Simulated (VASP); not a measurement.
Wanted: the native input for a VASP 6.6.1 run.

```
Task                   : single point
Functional             : PBE
Dispersion             : D4
Potentials or basis    : VASP PAW PBE potentials, release 64 (Ge_d, H)
Cutoff                 : 410 eV
k mesh                 : 1 × 1 × 1
Occupations            : gaussian, width 0.005 eV
Spin                   : no spin polarisation
Dipole correction      : no
Further INCAR settings : ALGO = Normal; EDIFF = 1e-06; NBANDS = 17; NELMDL = -8
```

The structure of GeH4 lies in POSCAR:

```
GeH4
1.0
   12.8008860920      0.0000000000      0.0000000000
    0.0000000000     13.3008860920      0.0000000000
    0.0000000000      0.0000000000     13.8008860920
Ge H
1 4
Direct
    0.5028834600      0.5048254300      0.5007971300
    0.4043882200      0.4687416400      0.4477781800
    0.4778818700      0.5208524400      0.6084536300
    0.5892351000      0.4254650000      0.4907398800
    0.5399697300      0.6042839600      0.4561361000
```

The input as run:

INCAR

```
  ALGO = Normal
  EDIFF = 1E-6
  ENCUT = 410
  GGA = PE
  GGA_COMPAT = False
  ISIF = 2
  ISMEAR = 0
  IVDW = 13
  LASPH = True
  LCHARG = False
  LREAL = False
  LWAVE = False
  NBANDS = 17
  NELM = 120
  NELMDL = -8
  PREC = Accurate
  SIGMA = 0.005
```

KPOINTS

```
k-points
0
Gamma
  1 1 1
```

Potentials or basis: VASP PAW PBE potentials, release 64 (Ge_d, H).

Launch:

```bash
$ cat potpaw_PBE.64/Ge_d/POTCAR potpaw_PBE.64/H/POTCAR > POTCAR
$ mpirun -np 1 vasp_gam > vasp.out
```

Results of the run:

- Largest force: 0.024 eV/Å
- Gap between the frontier levels: 7.49 eV
- Dispersion energy per atom: -0.009 eV

It took 2.6 min on 1 thread of AMD EPYC 7R13 Processor (Zen 3), with other jobs on the host, peak memory 1.2 GiB.
